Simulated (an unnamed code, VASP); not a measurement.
## One calculation of YbSe2, two programs

Contents of INCAR:

```
PREC = Accurate
ENCUT = 520
EDIFF = 1E-6
ISMEAR = 0
SIGMA = 0.05
LREAL = F
LASPH = T
NELM = 150
ALGO = Normal
ISIF = 2
LWAVE = F
LCHARG = F
ISPIN = 2
MAGMOM = 0.05 0 0
LORBIT = 11
LMAXMIX = 6
GGA = PE
NBANDS = 29
```

Contents of KPOINTS:

```
regular mesh
0
Gamma
  10 10 10
```

POSCAR

```
YbSe2
1.0
    0.0000000000      3.4311738873      3.4311738873
    3.4311738873      0.0000000000      3.4311738873
    3.4311738873      3.4311738873      0.0000000000
Yb Se
1 2
Direct
    0.0000000000      0.0000000000      0.0000000000
    0.2500000000      0.2500000000      0.2500000000
    0.7500000000      0.7500000000      0.7500000000
```

Input for the unnamed code:

```yaml
crystal:
  lattice:
    - [0.0, 3.4311738873, 3.4311738873]
    - [3.4311738873, 0.0, 3.4311738873]
    - [3.4311738873, 3.4311738873, 0.0]
  atoms:
    - { symbol: Yb, position: [0.0, 0.0, 0.0], spin: 0.05 }
    - { symbol: Se, position: [0.25, 0.25, 0.25] }
    - { symbol: Se, position: [0.75, 0.75, 0.75] }
basis:
  ecutwfc: 420
  ecutrho_ratio: 4
kpoints:
  mp_grid: { grid: [10, 10, 10] }
hamiltonian:
  xc: pbe
scf:
  occupations: { method: gaussian, width: 0.05 }
output:
  forces: true
  stress: true
  eigenvalues: true
  populations: true
magnetization:
  spin_polarized: true
```

Alike in both runs: task single point; functional PBE; k mesh 10 × 10 × 10; occupations gaussian, width 0.05 eV; collinear spin.

|  | VASP | unnamed code |
| --- | --- | --- |
| version | VASP 6.6.1 | unnamed code |
| potentials or method | VASP PAW PBE potentials, release 64 (Yb, Se) | scalar-relativistic, plane waves, PAW |
| plane-wave cutoff (eV) | 520 | 420 |
| valence electrons in the cell | 36 | 56 |

The unnamed code gave:

```
gap on the k mesh at the Fermi level (eV)                     : none
pressure (GPa)                                                : -1.0
net moment per atom (μB)                                      : 0.00
size of the moment on the site where the two differ most (μB) : 0.00
```

Problem. Estimate VASP's values.

Solution. gap on the k mesh at the Fermi level (eV): none; pressure (GPa): -0.9; net moment per atom (μB): 0.02; size of the moment on the site where the two differ most (μB): 0.03.

Site moments also hang on the region over which each program counts them. A gap of «none» marks a metal or a gap that the smearing closes. With one functional, cell and mesh, what is left measures potentials, basis and numerics. VASP's potentials hold 36 valence electrons a cell and the unnamed code's 56, so a difference there can come from the potentials and not from the codes. The unnamed code's warnings: given moment on shells, seeded moment not kept.

Neither program's run includes spin-orbit coupling.

How long it took:

|  | unnamed code | VASP |
| --- | --- | --- |
| wall time | 19 s | not given |
| run on | 2 threads | 1 core |
| processor | Arm Neoverse V1 | virtual AMD Turin |
| launch command | `dft run input.yaml --threads 2 --pin off --max-ram 2662MiB --backend cpu --events-out ev --progress --plain --runs-dir out` | `mpirun -np 1 vasp_std > vasp.out` |

Each time is that of a single run on a shared host, so it is rough. A time includes anything else that the run computed. The unnamed code was a development build.
